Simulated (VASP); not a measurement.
A run of VASP 6.6.1 is set up as follows.

The input INCAR:

```
PREC = Accurate ; ENCUT = 400
EDIFF = 1E-6 ; ISMEAR = -1
SIGMA = 0.1 ; LREAL = False
LASPH = True ; NELM = 120
ALGO = Normal ; ISIF = 2
LWAVE = False ; LCHARG = False
GGA = CA ; NBANDS = 56
GGA_COMPAT = False
```

KPOINTS

```
Automatic mesh
0
Gamma
  2 2 3
```

File POSCAR:

```
CdAg
1.0
    2.9870650000      1.7245830000      9.4580330000
   -2.9870650000      1.7245830000      9.4580330000
    0.0000000000     -1.7245830000      4.7290170000
Cd Ag
4 4
Direct
    0.2427298810      0.2460070109      0.5250030501
    0.2518534009      0.7507548309      0.4972344690
    0.7447336957      0.2562140284      0.5017783598
    0.7550422172      0.7509221194      0.4864477347
   -0.0030174986     -0.0000855236      0.0113062581
    0.0042092034      0.5092491004     -0.0160749225
    0.4994623915     -0.0108572701      0.0160897365
    0.5081725559      0.4878951264      0.0020488383
```

Potentials or basis: VASP PAW LDA potentials, release 64 (Cd, Ag).

Run with:

```sh
$ cat potpaw_LDA.64/Cd/POTCAR potpaw_LDA.64/Ag/POTCAR > POTCAR
$ mpirun -np 1 vasp_std > vasp.out
```

Estimate the band gap on the k mesh.

zero (bands 46 and 47 overlap by 1.51 eV).

Predict the largest force.

0.223 eV/Å.

Estimate the pressure.

-4.6 GPa.

Forces on the atoms (eV/Å):
```
Cd   0.052  0.207 -0.035
Cd   0.054 -0.060 -0.017
Cd   0.081 -0.056 -0.060
Cd  -0.077 -0.098  0.044
Ag   0.030  0.077 -0.061
Ag   0.121 -0.127 -0.138
Ag  -0.101  0.083  0.149
Ag  -0.160 -0.026  0.118
```

Caveat: the k points lie up to 0.62 Å⁻¹ apart, too coarse for converged energies and pressures of a metal.

The LDA single point behind this (8 atoms in its input) took 1.8 min of wall time on one MPI rank of AMD EPYC 7R43 (Zen 3). The host was shared, so the time is rough.
